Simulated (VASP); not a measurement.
# Ba (Cmmm) in VASP: notebook

The runs below take Ba through single point, with r2SCAN.

All numbers are computed with VASP 6.6.1; they aren't measurements. Logs are shortened: lines on timing, memory, paths and dates and some standing lists are left out, and cuts for length are marked.

### Step 1. The cell of the first run

The typed cell holds 1 atom: a = 4.282 Å, b = 4.282 Å, c = 3.893 Å, α = 90.00°, β = 90.00°, γ = 120.01°.

This isn't the form of Ba at room conditions, which is bcc.

### Step 2. Single point, r2SCAN

Input file POSCAR:

```
Ba
1.0
    2.1404712469     -3.7084038222      0.0000000000
    2.1404712469      3.7084038222      0.0000000000
    0.0000000000      0.0000000000      3.8926913490
Ba
1
Direct
    0.0000000000      0.0000000000      0.0000000000
```

Input file INCAR.step1:

```
PREC = Accurate
ENCUT = 520
ISMEAR = 0
SIGMA = 0.1
LREAL = False
LASPH = True
NELM = 60
NBANDS = 11
GGA = PE
ALGO = Normal
EDIFF = 1E-4
LWAVE = True
LCHARG = False
```

Input file INCAR.step2:

```
PREC = Accurate
ENCUT = 520
EDIFF = 1E-6
ISMEAR = 0
SIGMA = 0.1
LREAL = False
LASPH = True
NELM = 60
ALGO = Normal
ISIF = 2
LWAVE = False
LCHARG = False
METAGGA = R2SCAN
LMIXTAU = True
NBANDS = 11
ISTART = 1
```

Input file KPOINTS:

```
Automatic mesh
0
Gamma
  12 12 8
```

Potentials or basis: VASP PAW PBE potentials, release 64 (Ba_sv).

Command:

```
cat potpaw_PBE.64/Ba_sv/POTCAR > POTCAR
cp INCAR.step1 INCAR
mpirun -np 1 vasp_std > vasp.out
cp INCAR.step2 INCAR
mpirun -np 1 vasp_std > vasp.out
```

OUTCAR:

```text
PREC = Accurate
   ENCUT = 520
   EDIFF = 1E-6
   ISMEAR = 0
   LREAL = False
   LASPH = True
   NELM = 60
   ISIF = 2
   METAGGA = R2SCAN
   ISTART = 1

 ion  position               nearest neighbor table
   1  0.000  0.000  0.000-

  LATTYP: Found a base centered orthorhombic cell.
 ALAT       =     4.2809424938
 B/A-ratio  =     1.7325174667
 C/A-ratio  =     0.9093070871

  Lattice vectors:

 A1 = (   2.1404712469,  -3.7084038222,   0.0000000000)
 A2 = (   2.1404712469,   3.7084038222,   0.0000000000)
 A3 = (   0.0000000000,   0.0000000000,   3.8926913490)

Analysis of symmetry for initial positions (statically):
=====================================================================
 Subroutine PRICEL returns:
 Original cell was already a primitive cell.

 Routine SETGRP: Setting up the symmetry group for a
 base centered orthorhombic supercell.

 Subroutine GETGRP returns: Found  8 space group operations
 (whereof  8 operations were pure point group operations)
 out of a pool of  8 trial point group operations.

The static configuration has the point symmetry D_2h.

Analysis of symmetry for dynamics (positions and initial velocities):
=====================================================================
 Subroutine PRICEL returns:
 Original cell was already a primitive cell.

 Routine SETGRP: Setting up the symmetry group for a
 base centered orthorhombic supercell.

 Subroutine GETGRP returns: Found  8 space group operations
 (whereof  8 operations were pure point group operations)
 out of a pool of  8 trial point group operations.

The dynamic configuration has the point symmetry D_2h.

 Subroutine INISYM returns: Found  8 space group operations
 (whereof  8 operations are pure point group operations),
 and found     1 'primitive' translations

----------------------------------------------------------------------------------------

                                     Primitive cell

  volume of cell :      61.7983

  direct lattice vectors                    reciprocal lattice vectors
     2.140471247 -3.708403822  0.000000000     0.233593420 -0.134828898  0.000000000
     2.140471247  3.708403822  0.000000000     0.233593420  0.134828898  0.000000000
     0.000000000  0.000000000  3.892691349     0.000000000  0.000000000  0.256891675

  length of vectors
     4.281807570  4.281807570  3.892691349     0.269712287  0.269712287  0.256891675

[... 83 lines left out ...]
   NFREE  =      0    steps in history (QN), initial steepest desc. (CG)
   ISIF   =      2    stress and relaxation
   ISYM   =      2    0-nonsym 1-usesym 2-fastsym
   POTIM  = 0.5000    time-step for ionic-motion
   TEBEG  =    0.0;   TEEND  =   0.0 temperature during run
   PSTRESS=    0.0 pullay stress
   NELECT =      10.0000    total number of electrons
   NUPDOWN=      -1.0000    fix difference up-down
   EMIN   =  10.00;   EMAX   =-10.00  energy-range for DOS
   EFERMI =   0.00;   METHOD = LEGACY
   ISMEAR =     0;   SIGMA  =   0.10  broadening in eV -4-tet -1-fermi 0-gaus
   EFERMI_NEDOS =   21; number of points for ismear=-14 and -15
   IALGO  =     38    algorithm
   IMIX   =      4    mixing-type and parameters
     AMIX     =   0.40;   BMIX     =  1.00
     AMIX_MAG =   1.60;   BMIX_MAG =  1.00
  volume/ion in A,a.u.               =      61.80       417.04
  Fermi-wavevector in a.u.,A,eV,Ry     =   0.892105  1.685834 10.828218  0.795852
  Thomas-Fermi vector in A             =   2.014011
   LORBIT       =      0    0 simple, 1 ext, 2 COOP (PROOUT), +10 PAW based schemes
   METAGGA = R2SCAN    functional components
   LHFCALC =     F    Hartree Fock is set to
   AEXX    =    0.0000 exact exchange contribution
   IVDW    =     0    specifies the selected vdW correction
   LEPSILON=     F    determine dielectric tensor
   LRPA    =     F    only Hartree local field effects (RPA)
 non-spin polarized calculation
 Gauss-broadening in eV      SIGMA  =   0.10
  energy-cutoff  :      520.00
  volume of cell :       61.80
 maximum number of plane-waves:      1686
   NGX = 15   NGY = 15   NGZ = 15

 number of electron      10.0000000 magnetization

 Free energy of the ion-electron system (eV)
  ---------------------------------------------------
  ext. energy  EPLUGINS =         0.00000000
  ---------------------------------------------------
  free energy    TOTEN  =       -26.28636168 eV

  energy without entropy =      -26.28072307  energy(sigma->0) =      -26.28354238

 E-fermi :   1.8490     XC(G=0):  -7.8698

 val. band max:        1.8388870099   @ k =   0.3333   0.2500   0.2500
 cond. band min:       1.8560449561   @ k =   0.4167   0.1667   0.2500
 fundamental gap:      0.0171579462
 Fermi energy:         1.8489682390

 k-point     1 :       0.0000    0.0000    0.0000
  band No.  band energies     occupation
      1     -28.3492      2.00000
      2     -12.8567      2.00000
      3     -12.8566      2.00000
      4     -12.7404      2.00000
      5      -0.9927      2.00000
      6       2.1377      0.00004
      7       3.7067      0.00000
      8       3.7098      0.00000
      9       7.0478      0.00000
     10       7.0483      0.00000
     11       8.2000      0.00000
[... 309 lines left out ...]
 k-point    24 :      -0.4167    0.1667    0.0000
  band No.  band energies     occupation
      1     -28.3085      2.00000
      2     -13.2586      2.00000
      3     -13.0125      2.00000
      4     -12.6904      2.00000
      5       0.8571      2.00000
      6       2.1853      0.00000
      7       2.7702      0.00000
      8       5.3327      0.00000
      9       5.8340      0.00000
     10       6.3854      0.00000
     11       8.3471      0.00000

 [... further k-points ...]

------------------------ aborting loop because EDIFF is reached ----------------------------------------

  FORCE on cell =-STRESS in cart. coord.  units (eV):
  Direction    XX          YY          ZZ          XY          YZ          ZX
  --------------------------------------------------------------------------------------
  -------------------------------------------------------------------------------------
  Total        0.0409625      0.0396088      0.0667682     -0.0000000      0.0000000      0.0000000
  in kB        1.0619907      1.0268946      1.7310273     -0.0000000      0.0000000      0.0000000
  external PRESSURE =       1.2733042 kB  Pullay stress =       0.0000000 kB

 VOLUME and BASIS-vectors are now :
 -----------------------------------------------------------------------------
  energy-cutoff  :      520.00
  volume of cell :       61.80
      direct lattice vectors                 reciprocal lattice vectors
     2.140471247 -3.708403822  0.000000000     0.233593420 -0.134828898  0.000000000
     2.140471247  3.708403822  0.000000000     0.233593420  0.134828898  0.000000000
     0.000000000  0.000000000  3.892691349     0.000000000  0.000000000  0.256891675

 POSITION                                       TOTAL-FORCE (eV/Angst)
 -----------------------------------------------------------------------------------
      0.00000      0.00000      0.00000        -0.000000      0.000000      0.000000
 -----------------------------------------------------------------------------------
    total drift:                               -0.000000     -0.000000     -0.000000

  FREE ENERGIE OF THE ION-ELECTRON SYSTEM (eV)
  ---------------------------------------------------
  free  energy   TOTEN  =       -26.2863616806 eV

  energy  without entropy=      -26.2807230737  energy(sigma->0) =      -26.28354238
```

OUTCAR.step1:

```text
PREC = Accurate
   ENCUT = 520
   ISMEAR = 0
   LREAL = False
   LASPH = True
   NELM = 60
[... 552 lines left out ...]

 POSITION                                       TOTAL-FORCE (eV/Angst)
 -----------------------------------------------------------------------------------
      0.00000      0.00000      0.00000         0.000000     -0.000000      0.000000
 -----------------------------------------------------------------------------------
    total drift:                               -0.000000     -0.000000     -0.000000

  FREE ENERGIE OF THE ION-ELECTRON SYSTEM (eV)
  ---------------------------------------------------
  free  energy   TOTEN  =        -1.7267771971 eV

  energy  without entropy=       -1.7198830411  energy(sigma->0) =       -1.72333012
```

It took 2.7 min on 1 thread of Intel Xeon 6975P-C (Granite Rapids), shared host; peak memory 0.28 GiB.

Results:

* Free energy: -26.2864 eV
* Pressure: 0.1 GPa
* Band gap on the k mesh: zero (bands 5 and 6 overlap by 0.57 eV)

Levels at points of the mesh, in eV from the Fermi level:
```csv
k point,band 3,band 4,band 5,band 6,band 7,band 8
"(0.00, 0.00, 0.00)",-14.71,-14.59,-2.84,0.29,1.86,1.86
"(0.50, 0.00, 0.00)",-14.83,-14.53,-0.96,0.64,0.95,3.12
"(0.50, 0.50, 0.00)",-14.83,-14.53,-0.96,0.64,0.95,3.12
"(0.00, 0.00, 0.50)",-14.63,-14.63,-0.63,0.58,2.51,2.51
"(0.50, 0.00, 0.50)",-15.11,-14.74,-1.00,0.36,1.97,3.51
"(0.50, 0.50, 0.50)",-15.11,-14.74,-1.00,0.36,1.97,3.51
```

Caveat: the PAW data sets were made with another functional, which shifts forces and pressure a little; spin-orbit coupling is left out, which moves the levels of the heavy elements.

### Step 3. Single point, r2SCAN (58.09 Å³/atom)

This run uses another cell than the first one, of 58.09 Å³/atom.

Input file POSCAR:

```
Ba
1.0
    2.0967758996     -3.6327008697      0.0000000000
    2.0967758996      3.6327008697      0.0000000000
    0.0000000000      0.0000000000      3.8132263710
Ba
1
Direct
    0.0000000000      0.0000000000      0.0000000000
```

Input file INCAR.step1:

```
ALGO = Normal
EDIFF = 1E-4
ENCUT = 520
GGA = PE
ISMEAR = 0
LASPH = T
LCHARG = F
LREAL = F
LWAVE = T
NBANDS = 11
NELM = 100
PREC = Accurate
SIGMA = 0.1
```

Input file INCAR.step2:

```
ALGO = Normal
EDIFF = 1E-6
ENCUT = 520
ISIF = 2
ISMEAR = 0
ISTART = 1
LASPH = T
LCHARG = F
LMIXTAU = T
LREAL = F
LWAVE = F
METAGGA = R2SCAN
NBANDS = 11
NELM = 100
PREC = Accurate
SIGMA = 0.1
```

Input file KPOINTS:

```
k-points
0
Gamma
  12 12 12
```

Potentials or basis: VASP PAW PBE potentials, release 64 (Ba_sv).

Command:

```
cat potpaw_PBE.64/Ba_sv/POTCAR > POTCAR
cp INCAR.step1 INCAR
mpirun -np 1 vasp_std > vasp.out
cp INCAR.step2 INCAR
mpirun -np 1 vasp_std > vasp.out
```

OUTCAR:

```text
EDIFF = 1E-6
   ENCUT = 520
   ISIF = 2
   ISMEAR = 0
   ISTART = 1
   LASPH = T
   LREAL = F
   METAGGA = R2SCAN
   NELM = 100
   PREC = Accurate

 ion  position               nearest neighbor table
   1  0.000  0.000  0.000-

  LATTYP: Found a base centered orthorhombic cell.
 ALAT       =     4.1935517992
 B/A-ratio  =     1.7325174666
 C/A-ratio  =     0.9093070871

  Lattice vectors:

 A1 = (   2.0967758996,  -3.6327008697,   0.0000000000)
 A2 = (   2.0967758996,   3.6327008697,   0.0000000000)
 A3 = (   0.0000000000,   0.0000000000,   3.8132263710)

Analysis of symmetry for initial positions (statically):
=====================================================================
 Subroutine PRICEL returns:
 Original cell was already a primitive cell.

 Routine SETGRP: Setting up the symmetry group for a
 base centered orthorhombic supercell.

 Subroutine GETGRP returns: Found  8 space group operations
 (whereof  8 operations were pure point group operations)
 out of a pool of  8 trial point group operations.

The static configuration has the point symmetry D_2h.

Analysis of symmetry for dynamics (positions and initial velocities):
=====================================================================
 Subroutine PRICEL returns:
 Original cell was already a primitive cell.

 Routine SETGRP: Setting up the symmetry group for a
 base centered orthorhombic supercell.

 Subroutine GETGRP returns: Found  8 space group operations
 (whereof  8 operations were pure point group operations)
 out of a pool of  8 trial point group operations.

The dynamic configuration has the point symmetry D_2h.

 Subroutine INISYM returns: Found  8 space group operations
 (whereof  8 operations are pure point group operations),
 and found     1 'primitive' translations

----------------------------------------------------------------------------------------

                                     Primitive cell

  volume of cell :      58.0904

[... 111 lines left out ...]
   METAGGA = R2SCAN    functional components
   LHFCALC =     F    Hartree Fock is set to
   AEXX    =    0.0000 exact exchange contribution
   IVDW    =     0    specifies the selected vdW correction
   LEPSILON=     F    determine dielectric tensor
   LRPA    =     F    only Hartree local field effects (RPA)
 non-spin polarized calculation
 Gauss-broadening in eV      SIGMA  =   0.10
  energy-cutoff  :      520.00
  volume of cell :       58.09
 maximum number of plane-waves:      1586
   NGX = 15   NGY = 15   NGZ = 15

 number of electron      10.0000000 magnetization

 Free energy of the ion-electron system (eV)
  ---------------------------------------------------
  ext. energy  EPLUGINS =         0.00000000
  ---------------------------------------------------
  free energy    TOTEN  =       -26.27919577 eV

  energy without entropy =      -26.27437680  energy(sigma->0) =      -26.27678629

 E-fermi :   2.0958     XC(G=0):  -8.0865

 val. band max:        2.0922585815   @ k =   0.1667   0.0000   0.5000
 cond. band min:       2.1090542207   @ k =   0.1667   0.0000   0.5000
 fundamental gap:      0.0167956393
 Fermi energy:         2.0957874828

 k-point     1 :       0.0000    0.0000    0.0000
  band No.  band energies     occupation
      1     -28.0501      2.00000
      2     -12.5114      2.00000
      3     -12.5112      2.00000
      4     -12.3799      2.00000
      5      -0.7840      2.00000
      6       2.3238      0.00126
      7       3.9773      0.00000
      8       3.9805      0.00000
      9       7.5768      0.00000
     10       7.5773      0.00000
     11       8.5767      0.00000
[... 309 lines left out ...]
 k-point    24 :      -0.4167    0.1667    0.0000
  band No.  band energies     occupation
      1     -27.9974      2.00000
      2     -12.9982      2.00000
      3     -12.7002      2.00000
      4     -12.3187      2.00000
      5       1.1517      2.00000
      6       2.4091      0.00001
      7       3.0397      0.00000
      8       5.7156      0.00000
      9       6.2725      0.00000
     10       6.8515      0.00000
     11       8.9702      0.00000

 [... further k-points ...]

------------------------ aborting loop because EDIFF is reached ----------------------------------------

  FORCE on cell =-STRESS in cart. coord.  units (eV):
  Direction    XX          YY          ZZ          XY          YZ          ZX
  --------------------------------------------------------------------------------------
  -------------------------------------------------------------------------------------
  Total        0.2385974      0.2371792      0.2766007      0.0000000      0.0000000      0.0000000
  in kB        6.5807002      6.5415842      7.6288597      0.0000000      0.0000000      0.0000000
  external PRESSURE =       6.9170480 kB  Pullay stress =       0.0000000 kB

 VOLUME and BASIS-vectors are now :
 -----------------------------------------------------------------------------
  energy-cutoff  :      520.00
  volume of cell :       58.09
      direct lattice vectors                 reciprocal lattice vectors
     2.096775900 -3.632700870  0.000000000     0.238461344 -0.137638638  0.000000000
     2.096775900  3.632700870  0.000000000     0.238461344  0.137638638  0.000000000
     0.000000000  0.000000000  3.813226371     0.000000000  0.000000000  0.262245118

 POSITION                                       TOTAL-FORCE (eV/Angst)
 -----------------------------------------------------------------------------------
      0.00000      0.00000      0.00000         0.000000      0.000000      0.000000
 -----------------------------------------------------------------------------------
    total drift:                                0.000000     -0.000000     -0.000000

  FREE ENERGIE OF THE ION-ELECTRON SYSTEM (eV)
  ---------------------------------------------------
  free  energy   TOTEN  =       -26.2791957747 eV

  energy  without entropy=      -26.2743768019  energy(sigma->0) =      -26.27678629
```

OUTCAR.step1:

```text
EDIFF = 1E-4
   ENCUT = 520
   GGA = PE
   ISMEAR = 0
   LASPH = T
[... 553 lines left out ...]

 POSITION                                       TOTAL-FORCE (eV/Angst)
 -----------------------------------------------------------------------------------
      0.00000      0.00000      0.00000         0.000000      0.000000      0.000000
 -----------------------------------------------------------------------------------
    total drift:                                0.000000     -0.000000     -0.000000

  FREE ENERGIE OF THE ION-ELECTRON SYSTEM (eV)
  ---------------------------------------------------
  free  energy   TOTEN  =        -1.7200436507 eV

  energy  without entropy=       -1.7148007870  energy(sigma->0) =       -1.71742222
```

OSZICAR.step1:

```text
N       E                     dE             d eps       ncg     rms          rms(c)
DAV:   1     0.540818593653E+02    0.54082E+02   -0.43118E+03  6622   0.758E+02
DAV:   2     0.883114897595E+00   -0.53199E+02   -0.51747E+02  7975   0.138E+02
DAV:   3    -0.165077404175E+01   -0.25339E+01   -0.25159E+01  8506   0.307E+01
DAV:   4    -0.172050168928E+01   -0.69728E-01   -0.69630E-01  8420   0.473E+00
DAV:   5    -0.172268832175E+01   -0.21866E-02   -0.21864E-02  9037   0.652E-01    0.194E+00
DAV:   6    -0.172000871052E+01    0.26796E-02   -0.74647E-03  8295   0.679E-01    0.114E+00
DAV:   7    -0.171972105391E+01    0.28766E-03   -0.13917E-02  8050   0.102E+00    0.642E-02
DAV:   8    -0.172003786356E+01   -0.31681E-03   -0.50403E-04  8254   0.173E-01    0.283E-02
DAV:   9    -0.172004365065E+01   -0.57871E-05   -0.11686E-05  4400   0.251E-02
   1 F= -.17200437E+01 E0= -.17174222E+01  d E =-.524286E-02
```

Wall time 2.9 min (1 thread of Intel Xeon 6975P-C (Granite Rapids), shared host); peak memory 0.32 GiB.

Results:

* Free energy: -26.2792 eV
* Pressure: 0.7 GPa
* Band gap on the k mesh: zero (bands 5 and 6 overlap by 0.72 eV)

Caveat: the PAW data sets were made with another functional, which shifts forces and pressure a little; spin-orbit coupling is left out, which moves the levels of the heavy elements.

(Continued in part 2 of 2.)
